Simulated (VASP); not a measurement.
# Rb4O in VASP: a series of runs

Rb4O is run at these levels: PBE; tasks: single point, relaxation of cell and atoms.

Everything below comes from runs of VASP 6.6.1. Logs are shortened: lines on timing, memory, paths and dates and some standing lists are left out, and cuts for length are marked.

### 1 The cell of the first run

It takes space group I4/m (No. 87, tetragonal). The conventional cell has a = 11.220 Å, b = 11.220 Å, c = 3.793 Å, α = 90.00°, β = 90.00°, γ = 90.00°. Within 4.0 Å of Rb (site symmetry m) lie 2 O at 3.02 Å and 4 Rb at 3.32 to 3.79 Å. Within 4.0 Å of O (site symmetry 4/m) lie 8 Rb at 3.02 Å and 2 O at 3.79 Å.

The cell was generated, and may not be a known phase.

### 2 Single point, PBE

INCAR reads:

```
SYSTEM = Rb4O
  PREC = Accurate
  ENCUT = 520
  EDIFF = 1E-6
  ISMEAR = 0
  SIGMA = 0.1
  LREAL = .FALSE.
  LASPH = .TRUE.
  NELM = 80
  ALGO = Normal
  ISIF = 2
  LWAVE = .FALSE.
  LCHARG = .FALSE.
  GGA = PE
  NBANDS = 29
```

KPOINTS reads:

```
regular mesh
0
G
  4 4 4
  0 0 0
```

POSCAR reads:

```
Rb4O
1.0
   -5.6100054664      5.6100054664      1.8963150838
    5.6100054664     -5.6100054664      1.8963150838
    5.6100054664      5.6100054664     -1.8963150838
Rb O
4 1
Direct
    0.5012805934      0.7091788540      0.2104594474
    0.7091788540      0.4987194066      0.2078982606
    0.2908211460      0.5012805934      0.7921017394
    0.4987194066      0.2908211460      0.7895405526
    0.0000000000      0.0000000000      0.0000000000
```

Potentials or basis: VASP PAW PBE potentials, release 64 (Rb_sv, O).

Command:

```console
> cat potpaw_PBE.64/Rb_sv/POTCAR potpaw_PBE.64/O/POTCAR > POTCAR
> mpirun -np 1 vasp_std > vasp.out
```

OUTCAR:

```text
SYSTEM = Rb4O
   PREC = Accurate
   ENCUT = 520
   EDIFF = 1E-6
   ISMEAR = 0
   LREAL = .FALSE.
   LASPH = .TRUE.
   NELM = 80
   ISIF = 2
   GGA = PE

 ion  position               nearest neighbor table
   1  0.501  0.709  0.210-   5 3.02   5 3.02   3 3.32   2 3.32   4 4.69   2 4.99   2 4.99   3 4.99
                             3 4.99   3 5.04   3 5.04   2 5.04   2 5.04
   2  0.709  0.499  0.208-   5 3.02   5 3.02   4 3.32   1 3.32   3 4.69   1 4.99   1 4.99   4 4.99
                             4 4.99   4 5.04   4 5.04   1 5.04   1 5.04
   3  0.291  0.501  0.792-   5 3.02   5 3.02   1 3.32   4 3.32   2 4.69   4 4.99   4 4.99   1 4.99
                             1 4.99   1 5.04   1 5.04   4 5.04   4 5.04
   4  0.499  0.291  0.790-   5 3.02   5 3.02   2 3.32   3 3.32   1 4.69   3 4.99   3 4.99   2 4.99
                             2 4.99   2 5.04   2 5.04   3 5.04   3 5.04
   5  0.000  0.000  0.000-   3 3.02   2 3.02   2 3.02   3 3.02   4 3.02   1 3.02   1 3.02   4 3.02

  LATTYP: Found a body centered tetragonal cell.
 ALAT       =    11.2200109328
 C/A-ratio  =     0.3380237497

  Lattice vectors:

 A1 = (  -5.6100054664,   5.6100054664,   1.8963150838)
 A2 = (   5.6100054664,  -5.6100054664,   1.8963150838)
 A3 = (   5.6100054664,   5.6100054664,  -1.8963150838)

Analysis of symmetry for initial positions (statically):
=====================================================================
 Subroutine PRICEL returns:
 Original cell was already a primitive cell.

 Routine SETGRP: Setting up the symmetry group for a
 body centered tetragonal supercell.

 Subroutine GETGRP returns: Found  8 space group operations
 (whereof  8 operations were pure point group operations)
 out of a pool of 16 trial point group operations.

The static configuration has the point symmetry C_4h.

Analysis of symmetry for dynamics (positions and initial velocities):
=====================================================================
 Subroutine PRICEL returns:
 Original cell was already a primitive cell.

 Routine SETGRP: Setting up the symmetry group for a
 body centered tetragonal supercell.

 Subroutine GETGRP returns: Found  8 space group operations
 (whereof  8 operations were pure point group operations)
 out of a pool of 16 trial point group operations.

The dynamic configuration has the point symmetry C_4h.

 Subroutine INISYM returns: Found  8 space group operations
 (whereof  8 operations are pure point group operations),
 and found     1 'primitive' translations

----------------------------------------------------------------------------------------

                                     Primitive cell

  volume of cell :     238.7245

  direct lattice vectors                    reciprocal lattice vectors
    -5.610005466  5.610005466  1.896315084     0.000000000  0.089126473  0.263669263
     5.610005466 -5.610005466  1.896315084     0.089126473  0.000000000  0.263669263
     5.610005466  5.610005466 -1.896315084     0.089126473  0.089126473  0.000000000

  length of vectors
     8.157225850  8.157225850  8.157225850     0.278325364  0.278325364  0.126043867

  position of ions in fractional coordinates (direct lattice)
     0.501280593  0.709178854  0.210459447
     0.709178854  0.498719407  0.207898261
     0.290821146  0.501280593  0.792101739
     0.498719407  0.290821146  0.789540553
     0.000000000  0.000000000  0.000000000

  ion indices of the primitive-cell ions
   primitive index   ion index
                 1           1
                 2           2
                 3           3
                 4           4
                 5           5

----------------------------------------------------------------------------------------

 KPOINTS: regular mesh

Automatic generation of k-mesh.
 Grid dimensions read from file:
 generate k-points for:    4    4    4

 Generating k-lattice:

  Cartesian coordinates                     Fractional coordinates (reciprocal lattice)
     0.000000000  0.022281618  0.065917316     0.250000000 -0.000000000  0.000000000
     0.022281618  0.000000000  0.065917316    -0.000000000  0.250000000  0.000000000
     0.022281618  0.022281618  0.000000000     0.000000000  0.000000000  0.250000000

  Length of vectors
     0.069581341  0.069581341  0.031510967

  Shift w.r.t. Gamma in fractional coordinates (k-lattice)
     0.000000000  0.000000000  0.000000000

 Subroutine IBZKPT returns following result:
 ===========================================

 Found     14 irreducible k-points:

 Following reciprocal coordinates:
            Coordinates               Weight
  0.000000  0.000000  0.000000      1.000000
  0.250000  0.000000  0.000000      8.000000
  0.500000  0.000000  0.000000      4.000000
  0.250000  0.250000  0.000000      8.000000
  0.500000  0.250000 -0.000000      8.000000
 -0.250000  0.500000  0.000000      8.000000
 -0.250000  0.250000  0.000000      4.000000
  0.500000  0.500000  0.000000      2.000000
  0.250000  0.250000  0.250000      2.000000
 -0.250000  0.250000  0.250000      4.000000
  0.500000  0.500000  0.250000      4.000000
 -0.250000  0.500000  0.250000      8.000000
 -0.250000 -0.250000  0.250000      2.000000
  0.500000  0.500000  0.500000      1.000000
   k-points           NKPTS =     14   k-points in BZ     NKDIM =     14   number of bands    NBANDS=     29
   number of dos      NEDOS =    301   number of ions     NIONS =      5
   total plane-waves  NPLWV = 262144
   dimension x,y,z NGX =    64 NGY =   64 NGZ =   64
   dimension x,y,z NGXF=   128 NGYF=  128 NGZF=  128
   ions per type =               4   1
   NGX,Y,Z   is equivalent  to a cutoff of  13.04, 13.04, 13.04 a.u.
   NGXF,Y,Z  is equivalent  to a cutoff of  26.09, 26.09, 26.09 a.u.
 SYSTEM =  Rb4O
   PREC   = accura    normal or accurate (medium, high low for compatibility)
   ISTART =      0    job   : 0-new  1-cont  2-samecut
   ICHARG =      2    charge: 1-file 2-atom 10-const
   ISPIN  =      1    spin polarized calculation?
   LNONCOLLINEAR =      F non collinear calculations
   LSORBIT =      F    spin-orbit coupling
   LASPH  =      T    aspherical Exc in radial PAW
   ENCUT  =  520.0 eV  38.22 Ry    6.18 a.u.  15.17 15.17 15.17*2*pi/ulx,y,z
   NELM   =     80;   NELMIN=  2; NELMDL= -5     # of ELM steps
   EDIFF  = 0.1E-05   stopping-criterion for ELM
   LREAL  =      F    real-space projection
   EDIFFG = 0.1E-04   stopping-criterion for IOM
   NSW    =      0    number of steps for IOM
   IBRION =     -1    ionic relax: 0-MD 1-quasi-New 2-CG
   NFREE  =      0    steps in history (QN), initial steepest desc. (CG)
   ISIF   =      2    stress and relaxation
   ISYM   =      2    0-nonsym 1-usesym 2-fastsym
   POTIM  = 0.5000    time-step for ionic-motion
   TEBEG  =    0.0;   TEEND  =   0.0 temperature during run
   PSTRESS=    0.0 pullay stress
   NELECT =      42.0000    total number of electrons
   NUPDOWN=      -1.0000    fix difference up-down
   EMIN   =  10.00;   EMAX   =-10.00  energy-range for DOS
   EFERMI =   0.00;   METHOD = LEGACY
   ISMEAR =     0;   SIGMA  =   0.10  broadening in eV -4-tet -1-fermi 0-gaus
   EFERMI_NEDOS =   21; number of points for ismear=-14 and -15
   IALGO  =     38    algorithm
   IMIX   =      4    mixing-type and parameters
     AMIX     =   0.40;   BMIX     =  1.00
     AMIX_MAG =   1.60;   BMIX_MAG =  1.00
  volume/ion in A,a.u.               =      47.74       322.20
  Fermi-wavevector in a.u.,A,eV,Ry     =   0.917330  1.733502 11.449224  0.841494
  Thomas-Fermi vector in A             =   2.042287
   LORBIT       =      0    0 simple, 1 ext, 2 COOP (PROOUT), +10 PAW based schemes
   GGA     = PE    functional components
   LHFCALC =     F    Hartree Fock is set to
   AEXX    =    0.0000 exact exchange contribution
   IVDW    =     0    specifies the selected vdW correction
   LEPSILON=     F    determine dielectric tensor
   LRPA    =     F    only Hartree local field effects (RPA)
 non-spin polarized calculation
 Gauss-broadening in eV      SIGMA  =   0.10
  energy-cutoff  :      520.00
  volume of cell :      238.72
 maximum number of plane-waves:      6471
 NGX is ok and might be reduce to    64

 number of electron      41.9999997 magnetization

 Free energy of the ion-electron system (eV)
  ---------------------------------------------------
  ext. energy  EPLUGINS =         0.00000000
  ---------------------------------------------------
  free energy    TOTEN  =       -10.86312679 eV

  energy without entropy =      -10.84676809  energy(sigma->0) =      -10.85494744

 E-fermi :   0.9411     XC(G=0):  -6.6373

 val. band max:        0.9275379573   @ k =  -0.2500   0.2500   0.2500
 cond. band min:       1.0110303115   @ k =   0.5000   0.2500  -0.0000
 fundamental gap:      0.0834923543
 Fermi energy:         0.9411435621

 k-point     1 :       0.0000    0.0000    0.0000
  band No.  band energies     occupation
      1     -27.6600      2.00000
      2     -27.5636      2.00000
      3     -27.5636      2.00000
      4     -27.4714      2.00000
      5     -14.7587      2.00000
      6     -12.3145      2.00000
[... 21 lines left out ...]
     28       4.2520      0.00000
     29       4.2520      0.00000

 k-point     2 :       0.2500    0.0000    0.0000
  band No.  band energies     occupation
      1     -27.6335      2.00000
      2     -27.5399      2.00000
      3     -27.5399      2.00000
      4     -27.4494      2.00000
      5     -14.7144      2.00000
      6     -12.2503      2.00000
[... 21 lines left out ...]
     28       4.5516      0.00000
     29       4.7277      0.00000

 k-point     3 :       0.5000    0.0000    0.0000
  band No.  band energies     occupation
      1     -27.6068      2.00000
      2     -27.5159      2.00000
      3     -27.5159      2.00000
      4     -27.4272      2.00000
      5     -14.6792      2.00000
      6     -12.1847      2.00000
[... 318 lines left out ...]
      5     -14.6793      2.00000
      6     -12.1840      2.00000
[... 21 lines left out ...]
     28       3.7452      0.00000
     29       5.1305      0.00000

 k-point    14 :       0.5000    0.5000    0.5000
  band No.  band energies     occupation
      1     -27.6566      2.00000
      2     -27.5639      2.00000
      3     -27.5639      2.00000
      4     -27.4745      2.00000
      5     -14.7571      2.00000
      6     -12.2503      2.00000
[... 21 lines left out ...]
     28       4.2905      0.00000
     29       4.4832      0.00000

------------------------ aborting loop because EDIFF is reached ----------------------------------------

  FORCE on cell =-STRESS in cart. coord.  units (eV):
  Direction    XX          YY          ZZ          XY          YZ          ZX
  --------------------------------------------------------------------------------------
  -------------------------------------------------------------------------------------
  Total        0.4290335      0.4290335      0.4594149      0.0000000      0.0000000      0.0000000
  in kB        2.8794180      2.8794180      3.0833202      0.0000002      0.0000000      0.0000000
  external PRESSURE =       2.9473854 kB  Pullay stress =       0.0000000 kB

 VOLUME and BASIS-vectors are now :
 -----------------------------------------------------------------------------
  energy-cutoff  :      520.00
  volume of cell :      238.72
      direct lattice vectors                 reciprocal lattice vectors
    -5.610005466  5.610005466  1.896315084     0.000000000  0.089126473  0.263669263
     5.610005466 -5.610005466  1.896315084     0.089126473  0.000000000  0.263669263
     5.610005466  5.610005466 -1.896315084     0.089126473  0.089126473  0.000000000

 POSITION                                       TOTAL-FORCE (eV/Angst)
 -----------------------------------------------------------------------------------
      2.34699      0.01437      1.89632        -0.018899     -0.000437      0.000000
     -0.01437      2.34699      1.89632         0.000437     -0.018899      0.000000
      5.62437      3.26302     -0.00000        -0.000437      0.018899      0.000000
      3.26302      5.59564      0.00000         0.018899      0.000437      0.000000
      0.00000      0.00000      0.00000        -0.000000      0.000000     -0.000000
 -----------------------------------------------------------------------------------
    total drift:                               -0.000000     -0.000000      0.000000

  FREE ENERGIE OF THE ION-ELECTRON SYSTEM (eV)
  ---------------------------------------------------
  free  energy   TOTEN  =       -10.8631267857 eV

  energy  without entropy=      -10.8467680946  energy(sigma->0) =      -10.85494744
```

Wall time 5.6 min (1 thread of Intel Xeon Platinum 8259CL at 2.50GHz (Skylake/Cascade Lake), shared host); peak memory 0.57 GiB.

Results:

```yaml
Free_energy: -10.8631 eV
Pressure: 0.3 GPa
Largest_force: 0.019 eV/Å
Band_gap_on_the_k_mesh: zero (bands 21 and 22 overlap by 1.55 eV)
```

Forces on the atoms (eV/Å):
```
Rb  -0.019  0.000  0.000
Rb   0.000 -0.019  0.000
Rb   0.000  0.019  0.000
Rb   0.019  0.000  0.000
O    0.000  0.000  0.000
```

Caveat: the k points lie up to 0.44 Å⁻¹ apart, too coarse for converged energies and pressures of a metal.

### 3 Single point, PBE

INCAR reads:

```
ALGO     = Normal         # electronic algorithm
EDIFF    = 1E-7           # SCF threshold, eV
ENCUT    = 520            # plane-wave cutoff, eV
GGA      = PE             # functional
ISIF     = 2              # what is computed and relaxed
ISMEAR   = 0              # smearing method
LASPH    = True           # aspherical terms in the spheres
LCHARG   = False          # write CHGCAR
LREAL    = False          # projectors in reciprocal space
LWAVE    = False          # write WAVECAR
NBANDS   = 29             # bands
NELM     = 60             # most SCF steps
PREC     = Accurate       # precision mode
SIGMA    = 0.1            # smearing width, eV
```

KPOINTS reads:

```
k-points
0
Gamma
  6 6 6
```

POSCAR reads:

```
Rb4O
1.0
   -5.6100054664      5.6100054664      1.8963150838
    5.6100054664     -5.6100054664      1.8963150838
    5.6100054664      5.6100054664     -1.8963150838
Rb O
4 1
Direct
    0.5000000000      0.7091788540      0.2091788540
    0.7091788540      0.5000000000      0.2091788540
    0.2908211460      0.5000000000      0.7908211460
    0.5000000000      0.2908211460      0.7908211460
    0.0000000000      0.0000000000      0.0000000000
```

Potentials or basis: VASP PAW PBE potentials, release 64 (Rb_sv, O).

Command:

```console
> cat potpaw_PBE.64/Rb_sv/POTCAR potpaw_PBE.64/O/POTCAR > POTCAR
> mpirun -np 1 vasp_std > vasp.out
```

Run time: 10 min. Hardware: 1 thread of Intel Xeon Platinum 8259CL at 2.50GHz (Skylake/Cascade Lake), shared host; peak memory 0.63 GiB.

It converged, with:

* Free energy: -10.8428 eV
* Pressure: 0.3 GPa
* Largest force: 0.023 eV/Å
* Band gap on the k mesh: zero (bands 21 and 22 overlap by 1.55 eV)

Forces in eV/Å, atoms in the order of the input:
```
Rb  -0.023  0.000  0.000
Rb   0.000 -0.023  0.000
Rb   0.000  0.023  0.000
Rb   0.023  0.000  0.000
O    0.000  0.000  0.000
```

Levels at points of the mesh, in eV from the Fermi level:
```csv
k point,band 18,band 19,band 20,band 21,band 22,band 23,band 24,band 25
"(0.00, 0.00, 0.00)",-1.69,-1.62,-1.62,-0.98,0.47,0.74,1.18,1.18
"(0.50, 0.00, 0.00)",-1.65,-1.45,-1.45,0.96,1.00,1.27,1.71,2.14
"(0.50, 0.50, 0.00)",-1.85,-1.56,-0.99,-0.85,-0.59,0.76,1.30,2.46
"(0.50, 0.50, 0.50)",-1.67,-1.67,-0.99,-0.48,-0.20,-0.20,1.09,2.98
```

### 4 Relaxation of cell and atoms, PBE

INCAR reads:

```
  PREC = Accurate
  ENCUT = 600
  EDIFF = 1E-6
  ISMEAR = 0
  SIGMA = 0.1
  LREAL = False
  LASPH = True
  NELM = 60
  ALGO = Normal
  ISIF = 3
  LWAVE = False
  LCHARG = False
  GGA = PE
  IBRION = 2
  NSW = 90
  EDIFFG = -0.04
```

KPOINTS reads:

```
Automatic mesh
0
Gamma
  6 6 6
```

POSCAR is that of step 3.

Command:

```console
> cat potpaw_PBE.64/Rb_sv/POTCAR potpaw_PBE.64/O/POTCAR > POTCAR
> mpirun -np 1 vasp_std > vasp.out
```

Run time: 66 min. Hardware: 1 thread of Intel Xeon Platinum 8259CL at 2.50GHz (Skylake/Cascade Lake), shared host; peak memory 0.86 GiB.

It converged, with:

| Property | Result |
| --- | --- |
| Free energy | -10.8591 eV |
| Relaxed volume | 50.74 Å³/atom |
| Relaxed cell | a = 8.370 Å, b = 8.370 Å, c = 8.370 Å, α = 92.99°, β = 92.99°, γ = 153.62° |
| Space group after relaxing (to 0.1 Å) | I4/mmm (No. 139) |
| Energy gained by relaxing | 3.0 meV/atom |
| Ionic steps | 9 |
| Pressure after relaxing | 0.0 GPa |
| Band gap on the k mesh | zero (bands 21 and 22 overlap by 1.60 eV) |

Step by step:
| step | energy change (eV) | largest force (eV/Å) | pressure (GPa) | volume (Å³) |
| --- | --- | --- | --- | --- |
| 1 | 0.0000 | 0.0234 | 0.29 | 238.72 |
| 2 | -0.0044 | 0.0443 | 0.17 | 241.69 |
| 3 | -0.0075 | 0.0787 | -0.02 | 247.05 |
| 4 | -0.0090 | 0.0649 | -0.01 | 247.70 |
| 5 | -0.0118 | 0.0228 | 0.00 | 249.67 |
| 6 | -0.0097 | 0.0643 | 0.03 | 253.65 |
| 7 | -0.0123 | 0.0024 | 0.01 | 250.83 |
| 8 | -0.0136 | 0.0016 | 0.01 | 251.55 |
| 9 | -0.0150 | 0.0010 | 0.00 | 253.71 |

Final structure:
```
CELL_PARAMETERS angstrom
-5.76231 5.76231 1.91023
5.76231 -5.76231 1.91023
5.76231 5.76231 -1.91023
ATOMIC_POSITIONS crystal
Rb 0.50000 0.70434 0.20434
Rb 0.70434 0.50000 0.20434
Rb 0.29566 0.50000 0.79566
Rb 0.50000 0.29566 0.79566
O 0.00000 0.00000 0.00000
```

Levels at points of the mesh, in eV from the Fermi level:
```csv
k point,band 18,band 19,band 20,band 21,band 22,band 23,band 24,band 25
"(0.00, 0.00, 0.00)",-1.63,-1.63,-1.63,-1.01,0.40,0.79,1.09,1.09
"(0.50, 0.00, 0.00)",-1.66,-1.46,-1.46,0.99,1.03,1.29,1.70,2.18
"(0.50, 0.50, 0.00)",-1.83,-1.58,-1.01,-0.86,-0.61,0.76,1.20,2.31
"(0.50, 0.50, 0.50)",-1.68,-1.68,-1.01,-0.44,-0.24,-0.24,0.91,2.86
```

### 5 Summary

| task | cell | k mesh | cutoff (eV) | gap on the mesh (eV) | pressure (GPa) | largest force (eV/Å) |
| --- | --- | --- | --- | --- | --- | --- |
| single point | as given, atomic positions A | 4 × 4 × 4 | 520 | none | 0.3 | 0.02 |
| single point | as given, atomic positions B | 6 × 6 × 6 | 520 | none | 0.3 | 0.02 |
| relaxation of cell and atoms | relaxed, atomic positions B | 6 × 6 × 6 | 600 | none | 0.0 | - |

Alike in all rows: level PBE; potentials or basis VASP PAW PBE potentials, release 64 (Rb_sv, O); no spin polarisation; smearing gaussian 0.1 eV.

Caveats: some runs use coarse meshes.

Absolute energies hang on the potentials; compare differences alone.

The gap in the log of VASP goes by the Fermi energy; the results here count the filled bands.